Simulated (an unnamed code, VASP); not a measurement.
# Two plane-wave programs on TiAl3

```
Ti Al
1.0
     2.83968    0.00000    0.00000
     0.00000    4.68126    0.00000
     0.00000    0.00000    4.90074
Ti Al
1 3
Direct
  0.00000 0.50000 0.16592
  0.50000 0.50000 0.66727
  0.50000 0.00000 0.33091
  0.00000 0.00000 0.83590
```

Alike in both runs: task single point; functional PBEsol; k mesh 7 × 5 × 5; occupations gaussian, width 0.4 eV; no spin polarisation.

|  | VASP | unnamed code |
| --- | --- | --- |
| version | VASP 6.6.1 | unnamed code |
| potentials or method | VASP PAW PBE potentials, release 64 (Ti_sv, Al) | scalar-relativistic, plane waves, PAW |
| plane-wave cutoff (eV) | 500 | 420 |
| valence electrons in the cell | 21 | 21 |

```tsv
	VASP	unnamed code	unnamed code less VASP
gap on the k mesh at the Fermi level (eV)	none	none	-
pressure (GPa)	-2.2	-2.3	-0.05
traceless stress, the component that is largest in VASP (GPa)	-0.38	-0.37	+0.006
rms of the force components (eV/Å)	0.021	0.021	+0.0002
```

VASP's potentials were made for PBE, not for PBEsol. Atom by atom the forces differ by 0.001 eV/Å (rms over components). A gap of «none» marks a metal or a gap that the smearing closes.

Time and hardware:

- unnamed code: 3.2 s of wall time on 1 thread of a virtual AMD Turin (Zen 5), started by `dft run input.yaml --threads 1 --pin off --max-ram 2560MiB --backend cpu --events-out ev --progress --plain --runs-dir out`.

Each run was timed once on a host shared with other jobs, which can slow it. A time includes anything else that the run computed. The unnamed code was a development build. These times show the scale of the cost.
